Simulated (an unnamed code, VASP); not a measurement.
# Two plane-wave programs on YHg

```xyz
2
Lattice="3.6800 0.0000 0.0000 0.0000 3.6800 0.0000 0.0000 0.0000 3.6800" Properties=species:S:1:pos:R:3 pbc="T T T"
Y     1.8400    1.8400    1.8400
Hg    0.0000    0.0000    0.0000
```

Alike in both runs: task relaxation of cell and atoms; functional PBEsol; k mesh 12 × 12 × 12; occupations fermi-dirac, width 0.08 eV; no spin polarisation.

```csv
,VASP,unnamed code
version,VASP 6.6.1,unnamed code
potentials or method,"VASP PAW PBE potentials, release 64 (Y_sv, Hg)","PAW with the unnamed code's default frozen-core files, scalar-relativistic"
plane-wave cutoff (eV),500,420
valence electrons in the cell,23,31
```

|  | VASP | unnamed code | unnamed code less VASP |
| --- | --- | --- | --- |
| relaxed volume (Å³/atom) | 24.62 | 24.62 | +0.009 |
| relaxed length of the cell vector where the two differ most in proportion (Å) | 3.665 | 3.666 | +0.0005 |

VASP's potentials were made for PBE, not for PBEsol. VASP's potentials hold 23 valence electrons a cell and the unnamed code's 31, so a difference there can come from the potentials and not from the codes.

Neither program's run includes spin-orbit coupling.

How long it took:

|  | VASP | unnamed code |
| --- | --- | --- |
| wall time | not given | 14 s |
| run on | 1 core | 1 thread |
| processor | Intel Xeon (Emerald Rapids) | Intel Xeon Platinum 8259CL (Skylake/Cascade Lake) |
| launch command | `mpirun -np 1 vasp_std > vasp.out` | `dft run input.yaml --threads 1 --pin off --max-ram 2560MiB --backend cpu --events-out ev --progress --plain --runs-dir out` |

Each run was timed once on a host shared with other jobs, which can slow it. The unnamed code's time covers its whole relaxation, of 4 steps. The unnamed code was a development build.
